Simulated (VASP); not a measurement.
Crystal: TlMo.

```
Mo Tl
1.0
     3.42470    0.00000    0.00000
     0.00000    3.42470    0.00000
     0.00000    0.00000    3.42470
Mo Tl
1 1
Cartesian
  1.7124 1.7124 1.7124
  0.0000 0.0000 0.0000
```

Base run:

- Program: VASP 6.6.1
- Functional: r2SCAN
- Potentials or basis: VASP PAW PBE potentials, release 64 (Mo_sv, Tl_d)
- Cutoff: 550 eV
- k mesh: 8 × 8 × 8
- Occupations: fermi-dirac, width 0.01 eV
- Spin: no spin polarisation

Its results: band gap on the k mesh zero (an odd number of electrons rules out a gap without spin polarisation); pressure -9.8 GPa.

Question: The run is repeated on the same cell with these changes: k mesh from 8 × 8 × 8 to 5 × 5 × 5; occupations from fermi-dirac, width 0.01 eV to gaussian, width 0.0281 eV. What comes out?

Answer: Band gap on the k mesh zero (an odd number of electrons rules out a gap without spin polarisation); pressure -9.3 GPa.

Caveats: some runs use coarse meshes; the PAW data sets were made with another functional, which shifts forces and pressure a little; spin-orbit coupling is left out, which moves the levels of the heavy elements; the cell stands under tension (at least some runs).

Of two timed runs behind this (r2SCAN single point; inputs of 2 atoms), the shorter needed 19 s of wall time and the longer 53 s, on one MPI rank of Intel Xeon 8481C. Launch command: `mpirun -np 1 vasp_std > vasp.out`. The hosts were shared with other jobs.
